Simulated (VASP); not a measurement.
A run of VASP 6.6.1 is set up as follows.

The input POSCAR:

```
HfMoC2
1.0
    3.1555204177      0.0000000000      0.0000000000
    0.0000000000      3.1555204177      0.0000000000
    0.0000000000      0.0000000000      4.4875455187
Hf Mo C
1 1 2
Direct
    0.0000000000      0.0000000000      0.0000000000
    0.5000000000      0.5000000000      0.5000000000
    0.5000000000      0.5000000000      0.0000000000
    0.0000000000      0.0000000000      0.5000000000
```

File INCAR.step1:

```
SYSTEM = HfMoC2
PREC = Accurate
ENCUT = 520
EDIFF = 1E-5
ISMEAR = -1
SIGMA = 0.05
LREAL = .False.
LASPH = .True.
NELM = 100
ALGO = Normal
ISIF = 2
LWAVE = .True.
LCHARG = .False.
NBANDS = 24
GGA = PE
KPAR = 4
```

INCAR.step2

```
SYSTEM = HfMoC2
PREC = Accurate
ENCUT = 520
EDIFF = 1E-6
ISMEAR = -1
SIGMA = 0.05
LREAL = .False.
LASPH = .True.
NELM = 100
ALGO = Normal
ISIF = 2
LWAVE = .False.
LCHARG = .False.
GGA = PE
LHFCALC = .True.
HFSCREEN = 0.2079
PRECFOCK = Normal
NBANDS = 24
ISTART = 1
KPAR = 4
```

KPOINTS

```
regular mesh
0
Gamma
  6 6 4
  0 0 0
```

Potentials or basis: VASP PAW PBE potentials, release 64 (Hf_pv, Mo_sv, C).

Run with:

```sh
$ cat potpaw_PBE.64/Hf_pv/POTCAR potpaw_PBE.64/Mo_sv/POTCAR potpaw_PBE.64/C/POTCAR > POTCAR
$ cp INCAR.step1 INCAR
$ mpirun -np 4 vasp_std > vasp.out
$ cp INCAR.step2 INCAR
$ mpirun -np 4 vasp_std > vasp.out
```

(1) Estimate the band gap on the k mesh.

(2) Estimate the pressure.

Results:

(1) zero (bands 16 and 17 overlap by 2.72 eV).

(2) -1.5 GPa.

Caveat: the PAW data sets were made with another functional, which shifts forces and pressure a little; spin-orbit coupling is left out, which moves the levels of the heavy elements.

Timing: the HSE06 single point behind this (4 atoms in its input) took 19 min of wall time on 4 MPI ranks of Intel Xeon 6975P-C (Granite Rapids). The host was shared, so the time is rough.
